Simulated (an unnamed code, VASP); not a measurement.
TiGePd3: VASP beside the unnamed code

Contents of INCAR:

```
PREC     = Accurate       # precision mode
ENCUT    = 600            # plane-wave cutoff, eV
EDIFF    = 1E-7           # SCF threshold, eV
ISMEAR   = 0              # smearing method
SIGMA    = 0.1            # smearing width, eV
LREAL    = F              # projectors in reciprocal space
LASPH    = T              # aspherical terms in the spheres
NELM     = 100            # most SCF steps
ALGO     = Normal         # electronic algorithm
ISIF     = 3              # what is computed and relaxed
LWAVE    = F              # write WAVECAR
LCHARG   = F              # write CHGCAR
GGA      = PE             # functional
IBRION   = 2              # ionic algorithm
NSW      = 90             # ionic steps
EDIFFG   = -0.04          # ionic threshold
```

KPOINTS

```
Automatic mesh
0
Gamma
  4 4 4
```

File POSCAR:

```
TiGePd3
1.0
    4.1847275200      0.0000000000      0.0000000000
    0.0000000000      4.1847275200      0.0000000000
    0.0000000000      0.0000000000      4.1847275200
Ti Ge Pd
1 1 3
Direct
    0.0000000000      0.0000000000      0.0000000000
    0.5000000000      0.5000000000      0.5000000000
    0.0000000000      0.5000000000      0.5000000000
    0.5000000000      0.0000000000      0.5000000000
    0.5000000000      0.5000000000      0.0000000000
```

Input for the unnamed code:

```yaml
crystal:
  lattice:
    - [4.18472752, 0.0, 0.0]
    - [0.0, 4.18472752, 0.0]
    - [0.0, 0.0, 4.18472752]
  atoms:
    - { symbol: Ti, position: [0.0, 0.0, 0.0] }
    - { symbol: Ge, position: [0.5, 0.5, 0.5] }
    - { symbol: Pd, position: [0.0, 0.5, 0.5] }
    - { symbol: Pd, position: [0.5, 0.0, 0.5] }
    - { symbol: Pd, position: [0.5, 0.5, 0.0] }
basis:
  ecutwfc: 420
kpoints:
  mp_grid: { grid: [4, 4, 4] }
hamiltonian:
  xc: pbe
scf:
  occupations: { method: gaussian, width: 0.1 }
  lower_state_search: "off"
output:
  forces: true
  stress: true
  eigenvalues: true
relax:
  adjacent_minimum: "off"
  f_tol: 0.04
  max_steps: 70
  cell: { stress_tol: 0.4 }
```

Change from the starting cell: species swapped into the ScRu3C type (Pm-3m, No. 221).

Alike in both runs: task relaxation of cell and atoms; functional PBE; k mesh 4 × 4 × 4; occupations gaussian, width 0.1 eV; no spin polarisation.

```csv
,VASP,unnamed code
version,VASP 6.6.1,unnamed code
potentials or method,"VASP PAW PBE potentials, release 64 (Ti_sv, Ge_d, Pd), cutoff 600 eV","scalar-relativistic, plane waves, PAW"
valence electrons in the cell,56,80
```

The unnamed code gave:

```
gap on the k mesh at the Fermi level, each at its own relaxed structure (eV) : none
relaxed volume (Å³/atom)                                                     : 19.32
relaxed cell length with the largest relative difference (Å)                 : 4.588
```

Task: What did VASP give for the same quantities?

Result: gap on the k mesh at the Fermi level, each at its own relaxed structure (eV): none; relaxed volume (Å³/atom): 19.40; relaxed cell length with the largest relative difference (Å): 4.595.

A gap of «none» marks a metal or a gap that the smearing closes. VASP's potentials hold 56 valence electrons a cell and the unnamed code's 80, so a difference there can come from the potentials and not from the codes.

The k mesh is coarse, so the values compare programs but aren't converged. Noted on VASP's run: the volume moved by over 15 %.

How long it took:

|  | VASP | unnamed code |
| --- | --- | --- |
| wall time | not given | 82 s |
| run on | 1 core | 1 thread |
| processor | AMD EPYC 9R45 (Zen 5) | Intel Xeon at 2.5 GHz (Skylake/Cascade Lake) |
| launch command | `mpirun -np 1 vasp_std > vasp.out` | `dft run input.yaml --threads 1 --pin off --max-ram 2560MiB --backend cpu --events-out ev --progress --plain --runs-dir out` |

Each time is that of a single run on a host shared with other jobs, which can slow it. The unnamed code's time covers its whole relaxation, of 8 steps. The unnamed code was a development build. These times show the scale of the cost.
